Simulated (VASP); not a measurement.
The system is BaTiO3.

```
CELL_PARAMETERS angstrom
2.82737 1.63238 2.31839
-2.82737 1.63238 2.31839
0.00000 -3.26476 2.31839
ATOMIC_POSITIONS crystal
Ba 0.00000 0.00000 0.00000
Ti 0.48450 0.48450 0.48450
O 0.50860 0.50860 0.01750
O 0.01750 0.50860 0.50860
O 0.50860 0.01750 0.50860
```

Base run:

```yaml
Program: VASP 6.6.1
Functional: RPBE
Potentials_or_basis: VASP PAW PBE potentials, release 64 (Ba_sv, Ti_sv, O_h)
Cutoff: 1340 eV
k_mesh: 4 × 4 × 4, shifted
Occupations: gaussian, width 0.01 eV
Spin: no spin polarisation
```

Its results: band gap on the k mesh 2.81 eV (least direct gap 3.10 eV); pressure 10.9 GPa; largest force 0.230 eV/Å.

Q: The run is repeated on the same cell with these changes: functional from RPBE to revPBE. What comes out?

A: Band gap on the k mesh 2.80 eV (least direct gap 3.09 eV); pressure 9.7 GPa; largest force 0.231 eV/Å.

Caveats: the cell stands under pressure; the PAW data sets were made with another functional, which shifts forces and pressure a little; spin-orbit coupling is left out, which moves the levels of the heavy elements; a shifted mesh leaves out Γ, where band edges can lie.

A k mesh can miss the band edges.

Wall-clock times with 5 atoms in the input: revPBE single point, 74 s on one MPI rank of AMD EPYC 7R13 (Zen 3); RPBE single point, 92 s on one MPI rank of Intel Xeon Platinum 8259CL (Skylake/Cascade Lake). Launch command: `mpirun -np 1 vasp_std > vasp.out`. This isn't a like-for-like benchmark. The hosts were shared, so the times are rough.
